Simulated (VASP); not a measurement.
# Na (P6_3/mmc) in VASP: notebook, part 3 of 3

VASP 6.6.1.

**6. Single point, PBE (strain +0.050 along x and y, +0.025 along z)**

INCAR

```
PREC = Accurate ; ENCUT = 520
EDIFF = 1E-6 ; ISMEAR = 0
SIGMA = 0.15 ; LREAL = False
LASPH = True ; NELM = 60
ALGO = Fast ; ISIF = 2
LWAVE = False ; LCHARG = False
GGA = PE ; NBANDS = 14
```

KPOINTS

```
regular mesh
0
Gamma
  15 15 8
```

POSCAR

```
Na
1.0
    3.9553510475      0.0000000000      0.0000000000
   -1.9776755237      3.4254344880      0.0000000000
    0.0000000000      0.0000000000      6.3078500000
Na
2
Direct
    0.3333333333      0.6666666667      0.2500000000
    0.6666666667      0.3333333333      0.7500000000
```

Potentials or basis: VASP PAW PBE potentials, release 64 (Na_pv).

Command:

```console
$ cat potpaw_PBE.64/Na_pv/POTCAR > POTCAR
$ mpirun -np 1 vasp_std > vasp.out
```

OUTCAR:

```text
PREC = Accurate
   ENCUT = 520
   EDIFF = 1E-6
   ISMEAR = 0
   LREAL = False
   LASPH = True
   NELM = 60
   ISIF = 2
   GGA = PE

 ion  position               nearest neighbor table
   1  0.333  0.667  0.250-
   2  0.667  0.333  0.750-

  LATTYP: Found a hexagonal cell.
 ALAT       =     3.9553510475
 C/A-ratio  =     1.5947636314

  Lattice vectors:

 A1 = (   3.9553510475,   0.0000000000,   0.0000000000)
 A2 = (  -1.9776755237,   3.4254344880,   0.0000000000)
 A3 = (   0.0000000000,   0.0000000000,   6.3078500000)

Analysis of symmetry for initial positions (statically):
=====================================================================
 Subroutine PRICEL returns:
 Original cell was already a primitive cell.

 Routine SETGRP: Setting up the symmetry group for a
 hexagonal supercell.

 Subroutine GETGRP returns: Found 24 space group operations
 (whereof 12 operations were pure point group operations)
 out of a pool of 24 trial point group operations.

The static configuration has the point symmetry D_3d.
 The point group associated with its full space group is D_6h.

Analysis of symmetry for dynamics (positions and initial velocities):
=====================================================================
 Subroutine PRICEL returns:
 Original cell was already a primitive cell.

 Routine SETGRP: Setting up the symmetry group for a
 hexagonal supercell.

 Subroutine GETGRP returns: Found 24 space group operations
 (whereof 12 operations were pure point group operations)
 out of a pool of 24 trial point group operations.

The dynamic configuration has the point symmetry D_3d.
 The point group associated with its full space group is D_6h.

 Subroutine INISYM returns: Found 24 space group operations
 (whereof 12 operations are pure point group operations),
 and found     1 'primitive' translations

----------------------------------------------------------------------------------------

                                     Primitive cell

  volume of cell :      85.4638

  direct lattice vectors                    reciprocal lattice vectors
     3.955351048  0.000000000  0.000000000     0.252822060  0.145966884  0.000000000
    -1.977675524  3.425434488  0.000000000     0.000000000  0.291933769  0.000000000
     0.000000000  0.000000000  6.307850000     0.000000000  0.000000000  0.158532622

  length of vectors
     3.955351048  3.955351047  6.307850000     0.291933769  0.291933769  0.158532622

  position of ions in fractional coordinates (direct lattice)
     0.333333333  0.666666667  0.250000000
     0.666666667  0.333333333  0.750000000

  ion indices of the primitive-cell ions
   primitive index   ion index
                 1           1
                 2           2

----------------------------------------------------------------------------------------

 KPOINTS: regular mesh

Automatic generation of k-mesh.
 Grid dimensions read from file:
 generate k-points for:   15   15    8

 Generating k-lattice:

[... 40 lines left out ...]
  0.333333  0.200000  0.000000     12.000000
  0.400000  0.200000  0.000000      6.000000
 [... further k-points ...]
   k-points           NKPTS =    135   k-points in BZ     NKDIM =    135   number of bands    NBANDS=     14
   number of dos      NEDOS =    301   number of ions     NIONS =      2
   total plane-waves  NPLWV =  43200
   dimension x,y,z NGX =    30 NGY =   30 NGZ =   48
   dimension x,y,z NGXF=    60 NGYF=   60 NGZF=   96
   ions per type =               2
   NGX,Y,Z   is equivalent  to a cutoff of  12.61, 12.61, 12.65 a.u.
   NGXF,Y,Z  is equivalent  to a cutoff of  25.22, 25.22, 25.30 a.u.
 SYSTEM =  unknown system
   PREC   = accura    normal or accurate (medium, high low for compatibility)
   ISTART =      0    job   : 0-new  1-cont  2-samecut
   ICHARG =      2    charge: 1-file 2-atom 10-const
   ISPIN  =      1    spin polarized calculation?
   LNONCOLLINEAR =      F non collinear calculations
   LSORBIT =      F    spin-orbit coupling
   LASPH  =      T    aspherical Exc in radial PAW
   ENCUT  =  520.0 eV  38.22 Ry    6.18 a.u.   7.35  7.35 11.73*2*pi/ulx,y,z
   NELM   =     60;   NELMIN=  2; NELMDL= -5     # of ELM steps
   EDIFF  = 0.1E-05   stopping-criterion for ELM
   LREAL  =      F    real-space projection
   EDIFFG = 0.1E-04   stopping-criterion for IOM
   NSW    =      0    number of steps for IOM
   IBRION =     -1    ionic relax: 0-MD 1-quasi-New 2-CG
   NFREE  =      0    steps in history (QN), initial steepest desc. (CG)
   ISIF   =      2    stress and relaxation
   ISYM   =      2    0-nonsym 1-usesym 2-fastsym
   POTIM  = 0.5000    time-step for ionic-motion
   TEBEG  =    0.0;   TEEND  =   0.0 temperature during run
   PSTRESS=    0.0 pullay stress
   NELECT =      14.0000    total number of electrons
   NUPDOWN=      -1.0000    fix difference up-down
   EMIN   =  10.00;   EMAX   =-10.00  energy-range for DOS
   EFERMI =   0.00;   METHOD = LEGACY
   ISMEAR =     0;   SIGMA  =   0.15  broadening in eV -4-tet -1-fermi 0-gaus
   EFERMI_NEDOS =   21; number of points for ismear=-14 and -15
   IALGO  =     68    algorithm
   IMIX   =      4    mixing-type and parameters
     AMIX     =   0.40;   BMIX     =  1.00
     AMIX_MAG =   1.60;   BMIX_MAG =  1.00
  volume/ion in A,a.u.               =      42.73       288.37
  Fermi-wavevector in a.u.,A,eV,Ry     =   0.895757  1.692735 10.917048  0.802380
  Thomas-Fermi vector in A             =   2.018129
   LORBIT       =      0    0 simple, 1 ext, 2 COOP (PROOUT), +10 PAW based schemes
   GGA     = PE    functional components
   LHFCALC =     F    Hartree Fock is set to
   AEXX    =    0.0000 exact exchange contribution
   IVDW    =     0    specifies the selected vdW correction
   LEPSILON=     F    determine dielectric tensor
   LRPA    =     F    only Hartree local field effects (RPA)
 non-spin polarized calculation
 RMM-DIIS sequential band-by-band and
 Gauss-broadening in eV      SIGMA  =   0.15
  energy-cutoff  :      520.00
  volume of cell :       85.46
 maximum number of plane-waves:      2340
 NGX is ok and might be reduce to    30

 number of electron      14.0000030 magnetization

 Free energy of the ion-electron system (eV)
  ---------------------------------------------------
  ext. energy  EPLUGINS =         0.00000000
  ---------------------------------------------------
  free energy    TOTEN  =        -2.59413711 eV

  energy without entropy =       -2.58133868  energy(sigma->0) =       -2.58773789

 E-fermi :  -0.0431     XC(G=0):  -6.1433

 val. band max:       -0.0477737300   @ k =   0.4000   0.0667   0.3750
 cond. band min:      -0.0336499117   @ k =   0.4000  -0.0000   0.5000
 fundamental gap:      0.0141238184
 Fermi energy:        -0.0430948964

 k-point     1 :       0.0000    0.0000    0.0000
  band No.  band energies     occupation
      1     -25.0895      2.00000
      2     -25.0707      2.00000
      3     -25.0707      2.00000
      4     -25.0675      2.00000
      5     -25.0673      2.00000
      6     -25.0673      2.00000
      7      -3.0420      2.00000
      8       0.5928      0.00000
      9       0.9056      0.00000
     10       8.9838      0.00000
     11       8.9839      0.00000
     12       9.1528      0.00000
     13       9.1528      0.00000
     14       9.6216      0.00000
[... 377 lines left out ...]
      1     -25.0835      2.00000
      2     -25.0801      2.00000
      3     -25.0788      2.00000
      4     -25.0777      2.00000
      5     -25.0743      2.00000
      6     -25.0731      2.00000
      7       0.5237      0.00000
      8       0.5679      0.00000
      9       2.9201      0.00000
     10       3.9021      0.00000
     11       4.0069      0.00000
     12       4.3098      0.00000
     13       5.0829      0.00000
     14       6.3851      0.00000

 [... further k-points ...]

------------------------ aborting loop because EDIFF is reached ----------------------------------------

  FORCE on cell =-STRESS in cart. coord.  units (eV):
  Direction    XX          YY          ZZ          XY          YZ          ZX
  --------------------------------------------------------------------------------------
  -------------------------------------------------------------------------------------
  Total       -0.4659180     -0.4659180     -0.4074584     -0.0000000      0.0000000      0.0000000
  in kB       -8.7344995     -8.7344995     -7.6385655     -0.0000000      0.0000000      0.0000000
  external PRESSURE =      -8.3691882 kB  Pullay stress =       0.0000000 kB

 VOLUME and BASIS-vectors are now :
 -----------------------------------------------------------------------------
  energy-cutoff  :      520.00
  volume of cell :       85.46
      direct lattice vectors                 reciprocal lattice vectors
     3.955351048  0.000000000  0.000000000     0.252822060  0.145966884  0.000000000
    -1.977675524  3.425434488  0.000000000     0.000000000  0.291933769  0.000000000
     0.000000000  0.000000000  6.307850000     0.000000000  0.000000000  0.158532622

 POSITION                                       TOTAL-FORCE (eV/Angst)
 -----------------------------------------------------------------------------------
     -0.00000      2.28362      1.57696        -0.000000      0.000000     -0.000000
      1.97768      1.14181      4.73089         0.000000     -0.000000      0.000000
 -----------------------------------------------------------------------------------
    total drift:                               -0.000000      0.000000      0.000000

  FREE ENERGIE OF THE ION-ELECTRON SYSTEM (eV)
  ---------------------------------------------------
  free  energy   TOTEN  =        -2.5941371054 eV

  energy  without entropy=       -2.5813386753  energy(sigma->0) =       -2.58773789
```

OSZICAR:

```text
N       E                     dE             d eps       ncg     rms          rms(c)
DAV:   1     0.973478740368E+02    0.97348E+02   -0.75248E+03  3780   0.916E+02
DAV:   2     0.122884064630E+01   -0.96119E+02   -0.95222E+02  3948   0.267E+02
DAV:   3    -0.253916919032E+01   -0.37680E+01   -0.37648E+01  4824   0.617E+01
DAV:   4    -0.259323478721E+01   -0.54066E-01   -0.54063E-01  4272   0.788E+00
DAV:   5    -0.259449160557E+01   -0.12568E-02   -0.12568E-02  4782   0.123E+00    0.279E-01
RMM:   6    -0.259428817210E+01    0.20343E-03   -0.84601E-04  4740   0.324E-01    0.190E-01
RMM:   7    -0.259412542649E+01    0.16275E-03   -0.16757E-03  4771   0.362E-01    0.220E-02
RMM:   8    -0.259412638272E+01   -0.95623E-06   -0.35289E-04  4894   0.334E-01    0.706E-03
RMM:   9    -0.259413353539E+01   -0.71527E-05   -0.79890E-05  5156   0.102E-01    0.374E-03
RMM:  10    -0.259413699796E+01   -0.34626E-05   -0.26860E-05  4973   0.888E-02    0.331E-03
RMM:  11    -0.259413710536E+01   -0.10740E-06   -0.98111E-06  4918   0.375E-02
   1 F= -.25941371E+01 E0= -.25877379E+01  d E =-.127984E-01
```

Wall time 2.9 min (1 thread of Oxide Virtual Turin-like, shared host); peak memory 0.24 GiB.

Results:

```
Free energy            : -2.5941 eV
Pressure               : -0.8 GPa
Band gap on the k mesh : zero (bands 7 and 8 overlap by 3.91 eV)
```

Levels at points of the mesh, in eV from the Fermi level:
| k point | band 4 | band 5 | band 6 | band 7 | band 8 | band 9 | band 10 | band 11 |
| --- | --- | --- | --- | --- | --- | --- | --- | --- |
| (0.00, 0.00, 0.00) | -25.02 | -25.02 | -25.02 | -3.00 | 0.64 | 0.95 | 9.03 | 9.03 |
| (0.00, 0.00, 0.50) | -25.03 | -25.03 | -25.03 | -2.03 | -2.03 | 5.30 | 5.30 | 9.62 |

Caveat: the cell differs from its parent crystal (strain +0.050 along x and y, +0.025 along z).

**7. Overview**

| cell | gap on the mesh (eV) | pressure (GPa) |
| --- | --- | --- |
| a = 3.861, b = 3.861, c = 6.154 Å, angles 90.0, 90.0, 120.0°, 2 atoms | none | -0.5 |
| a = 3.955, b = 3.955, c = 6.000 Å, angles 90.0, 90.0, 120.0°, 2 atoms | none | -0.6 |
| a = 3.955, b = 3.955, c = 6.154 Å, angles 90.0, 90.0, 120.0°, 2 atoms | none | -0.7 |
| a = 3.861, b = 3.861, c = 6.462 Å, angles 90.0, 90.0, 120.0°, 2 atoms | none | -0.7 |
| a = 3.955, b = 3.955, c = 6.308 Å, angles 90.0, 90.0, 120.0°, 2 atoms | none | -0.8 |

Alike in all rows: task single point; level PBE; potentials or basis VASP PAW PBE potentials, release 64 (Na_pv); no spin polarisation; k mesh 15 × 15 × 8; cutoff (eV) 520; smearing gaussian 0.15 eV.

Absolute energies hang on the potentials; compare differences alone.

The gap in the log of VASP goes by the Fermi energy; the results here count the filled bands.